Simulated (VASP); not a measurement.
Input of a VASP 6.6.1 run:

Contents of POSCAR:

```
InGaSbAs
1.0
    3.0436690000      3.0436690000      0.0000000000
   -3.0436690000      3.0436690000      0.0000000000
    0.0000000000      0.0000000000     18.3472470000
In Ga As Sb
3 3 3 3
Direct
    0.0000000000      0.0000000000      0.0058750000
    0.0000000000      0.0000000000      0.3377150000
    0.5000000000      0.5000000000      0.1719510000
    0.0000000000      0.0000000000      0.6597250000
    0.5000000000      0.5000000000      0.4929400000
    0.5000000000      0.5000000000      0.8270000000
    0.5000000000      0.0000000000      0.0885210000
    0.5000000000      0.0000000000      0.4213060000
    0.0000000000      0.5000000000      0.2546770000
    0.5000000000      0.0000000000      0.7431520000
    0.0000000000      0.5000000000      0.5763590000
    0.0000000000      0.5000000000      0.9095860000
```

INCAR.step1

```
PREC = Accurate ; ENCUT = 440
ISMEAR = -1 ; SIGMA = 0.05
LREAL = False ; LASPH = True
NELM = 120 ; NBANDS = 66
GGA = PE ; ALGO = Normal
EDIFF = 1E-5 ; LWAVE = True
LCHARG = False ; GGA_COMPAT = False
```

INCAR.step2

```
PREC = Accurate ; ENCUT = 440
EDIFF = 1E-6 ; ISMEAR = -1
SIGMA = 0.05 ; LREAL = False
LASPH = True ; NELM = 120
ALGO = Normal ; ISIF = 2
LWAVE = False ; LCHARG = True
METAGGA = R2SCAN ; LMIXTAU = True
LELF = True ; LVHAR = True
NBANDS = 66 ; ISTART = 1
GGA_COMPAT = False
```

Contents of KPOINTS:

```
regular mesh
0
Gamma
  4 4 1
```

Potentials or basis: VASP PAW PBE potentials, release 64 (In_d, Ga_d, As, Sb).

Run with:

```sh
$ cat potpaw_PBE.64/In_d/POTCAR potpaw_PBE.64/Ga_d/POTCAR potpaw_PBE.64/As/POTCAR potpaw_PBE.64/Sb/POTCAR > POTCAR
$ cp INCAR.step1 INCAR
$ mpirun -np 1 vasp_std > vasp.out
$ cp INCAR.step2 INCAR
$ mpirun -np 1 vasp_std > vasp.out
```

What does it give for the pressure?

0.9 GPa.

What does it give for the largest force?

0.037 eV/Å.

Stress tensor (GPa, compression positive):
```
1.14 0.17 0.00
0.17 1.14 0.00
0.00 0.00 0.32
```

Caveat: the PAW data sets were made with another functional, which shifts forces and pressure a little.

Time and hardware: the r2SCAN single point behind this (12 atoms in its input) needed 14 min on one MPI rank of virtual AMD Turin. The host was shared, so the time is rough.
